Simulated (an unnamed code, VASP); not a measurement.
# Co2Sn: VASP beside the unnamed code

```
CELL_PARAMETERS angstrom
4.73194 0.00000 0.00000
0.00000 4.73194 0.00000
0.00000 0.00000 5.47695
ATOMIC_POSITIONS crystal
Co 0.00000 0.50000 0.00000
Co 0.50000 0.00000 0.50000
Co 0.00000 0.00000 0.00000
Co 0.00000 0.00000 0.50000
Sn 0.50000 0.50000 0.00000
Sn 0.50000 0.50000 0.50000
```

Alike in both runs: functional PBE; k mesh 4 × 4 × 4; occupations gaussian, width 0.1 eV; collinear spin.

The unnamed code relaxed the structure, and its values are those at the end. VASP's run is a single point on that final structure, the one shown.

```csv
,VASP,unnamed code
version,VASP 6.6.1,unnamed code
potentials or method,"VASP PAW PBE potentials, release 64 (Co, Sn_d)","scalar-relativistic, plane waves, PAW"
plane-wave cutoff (eV),600,420
valence electrons in the cell,64,96
```

VASP gave:

* gap on the k mesh at the Fermi level (eV): none
* pressure (GPa): 0.0
* net moment per atom (μB): 1.08
* size of the moment on the site where the two differ most (μB): 1.32

Task: Estimate the unnamed code's values.

Result: gap on the k mesh at the Fermi level (eV): none; pressure (GPa): 0.0; net moment per atom (μB): 1.10; size of the moment on the site where the two differ most (μB): 1.34.

Site moments also hang on the region over which each program counts them. A gap of «none» marks a metal or a gap that the smearing closes. The functional is the same, so the differences come from potentials, cutoffs and numerics. VASP's potentials hold 64 valence electrons a cell and the unnamed code's 96, so a difference there can come from the potentials and not from the codes.

Time and hardware:

|  | VASP | unnamed code |
| --- | --- | --- |
| wall time | not given | 74 s |
| run on | 1 core | 4 threads |
| processor | Intel Xeon Platinum 8488C (Sapphire Rapids) | Intel Xeon at 2.7 GHz |
| launch command | `mpirun -np 1 vasp_std > vasp.out` | `dft run input.yaml --threads 4 --pin off --max-ram 8192MiB --backend cpu --events-out ev --progress --plain --runs-dir out` |

Each time is that of a single run on a shared host, so it is rough. The unnamed code's time covers its whole relaxation, of 9 steps. The unnamed code was a development build. These times show the scale of the cost.
